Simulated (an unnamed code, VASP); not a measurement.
## Two plane-wave programs on ZrS2

POSCAR

```
ZrS2
1.0
    3.7846310575      0.0000000000      0.0000000000
   -1.8923155287      3.2775866398      0.0000000000
    0.0000000000      0.0000000000      6.0325619624
Zr S
1 2
Direct
    0.0000000000      0.0000000000      0.0000000000
    0.3333333333      0.6666666667      0.2313260072
    0.6666666667      0.3333333333      0.7686739928
```

Contents of INCAR.step1:

```
SYSTEM = ZrS2
PREC = Accurate
ENCUT = 550
ISMEAR = -1
SIGMA = 0.02
LREAL = .False.
LASPH = .True.
NELM = 200
MAGMOM = 0 0 0 0 0 0 0 0 0
LSORBIT = .True.
GGA_COMPAT = .False.
LMAXMIX = 4
NBANDS = 37
GGA = PE
ALGO = Normal
EDIFF = 1E-5
LWAVE = .True.
LCHARG = .False.
```

File INCAR.step2:

```
SYSTEM = ZrS2
PREC = Accurate
ENCUT = 550
EDIFF = 1E-6
ISMEAR = -1
SIGMA = 0.02
LREAL = .False.
LASPH = .True.
NELM = 200
ALGO = Normal
ISIF = 2
LWAVE = .False.
LCHARG = .False.
MAGMOM = 0 0 0 0 0 0 0 0 0
LORBIT = 11
LSORBIT = .True.
GGA_COMPAT = .False.
LORBMOM = .True.
LMAXMIX = 4
METAGGA = R2SCAN
LMIXTAU = .True.
NBANDS = 37
ISTART = 1
```

File KPOINTS:

```
Automatic mesh
0
Gamma
  12 12 4
  0 0 0
```

Input for the unnamed code:

```yaml
crystal:
  lattice:
    - [3.7846310575, 0.0, 0.0]
    - [-1.8923155287, 3.2775866398, 0.0]
    - [0.0, 0.0, 6.0325619624]
  atoms:
    - { symbol: Zr, position: [0.0, 0.0, 0.0] }
    - { symbol: S, position: [0.3333333333, 0.6666666667, 0.2313260072] }
    - { symbol: S, position: [0.6666666667, 0.3333333333, 0.7686739928] }
kpoints:
  mp_grid: { grid: [12, 12, 4] }
  band_path:
    path:
      - [0.0, 0.0, 0.0]
      - [0.5, 0.0, 0.0]
      - [0.3333333333, 0.3333333333, 0.0]
      - [0.0, 0.0, 0.5]
      - [0.5, 0.0, 0.5]
      - [0.3333333333, 0.3333333333, 0.5]
      - [-0.067708, 0.135417, 0.0]
      - [0.0, 0.5, 0.5]
    npoints: 1
hamiltonian:
  xc: r2scan
scf:
  occupations: { method: fermi_dirac, width: 0.02 }
  n_extra_bands: 8
magnetization:
  noncollinear: true
  spin_orbit: true
output:
  forces: true
  stress: true
  eigenvalues: true
  write_density: true
  write_potential: true
  elf: true
  volumetric_format: npy
```

Change from the starting cell: hydrostatic strain +3.0%.

Alike in both runs: task single point; functional r2SCAN; k mesh 12 × 12 × 4; occupations fermi-dirac, width 0.02 eV; non-collinear spin, spin-orbit coupling.

|  | VASP | unnamed code |
| --- | --- | --- |
| version | VASP 6.6.1 | unnamed code |
| potentials or method | VASP PAW PBE potentials, release 64 (Zr_sv, S) | plane waves, PAW |
| plane-wave cutoff (eV) | 550 | 500 |
| valence electrons in the cell | 24 | 24 |

|  | VASP | unnamed code | unnamed code less VASP |
| --- | --- | --- | --- |
| pressure (GPa) | -2.6 | -2.6 | +0.03 |
| traceless stress, the component that is largest in VASP (GPa) | 2.43 | 2.41 | -0.018 |
| rms of the force components (eV/Å) | 0.014 | 0.015 | +0.0014 |

VASP's potentials were made for PBE, not for r2SCAN. Atom by atom the forces differ by 0.001 eV/Å (rms over components).

Run times:

|  | unnamed code | VASP |
| --- | --- | --- |
| wall time | 17 s | not given |
| run on | 2 threads | 1 core |
| processor | AMD EPYC 7R13 (Zen 3) | virtual AMD Turin |
| GPUs | 1 NVIDIA H100 GPU | none |
| launch command | not recorded | `mpirun -np 1 vasp_ncl > vasp.out` |

Each time is that of a single run on a shared host, so it is rough. A run may also have computed things that aren't shown. The unnamed code was a development build.
